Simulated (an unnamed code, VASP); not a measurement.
# Two plane-wave programs on AlRu5

```
Al Ru
1.0
     2.75632    0.00000    0.00000
    -1.37816    2.38704    0.00000
     0.00000    0.00000   12.63240
Al Ru
1 5
Cartesian
  0.0000 0.0000 0.0000
  0.0000 1.5914 2.0903
  0.0000 0.0000 4.2015
  0.0000 1.5914 6.3162
  0.0000 1.5914 10.5421
  0.0000 0.0000 8.4309
```

Alike in both runs: functional PBE; k mesh 7 × 7 × 2; occupations gaussian, width 0.2 eV; no spin polarisation.

The unnamed code relaxed the structure, and its values are those at the end. VASP's run is a single point on that final structure, the one shown.

```csv
,VASP,unnamed code
version,VASP 6.6.1,unnamed code
potentials or method,"VASP PAW PBE potentials, release 64 (Al, Ru_pv)","scalar-relativistic, plane waves, PAW"
plane-wave cutoff (eV),520,420
valence electrons in the cell,73,83
```

```csv
,VASP,unnamed code,unnamed code less VASP
gap on the k mesh at the Fermi level (eV),none,none,-
pressure (GPa),-0.1,-0.1,+0.09
```

A gap of «none» marks a metal or a gap that the smearing closes. The functional is the same, so the differences come from potentials, cutoffs and numerics. VASP's potentials hold 73 valence electrons a cell and the unnamed code's 83, so a difference there can come from the potentials and not from the codes.

The k mesh is coarse, so the values compare programs but aren't converged.

Run times:

|  | unnamed code | VASP |
| --- | --- | --- |
| wall time | 13 s | not given |
| run on | 1 thread | 1 core |
| processor | Intel Xeon 6975P-C (Granite Rapids) | Intel Xeon 8259CL |
| launch command | `dft run input.yaml --threads 1 --pin off --max-ram 2560MiB --backend cpu --events-out ev --progress --plain --runs-dir out` | `mpirun -np 1 vasp_std > vasp.out` |

Each run was timed once on a host shared with other jobs, which can slow it. The unnamed code's time covers its whole relaxation, of 5 steps. The unnamed code was a development build. These times show the scale of the cost.
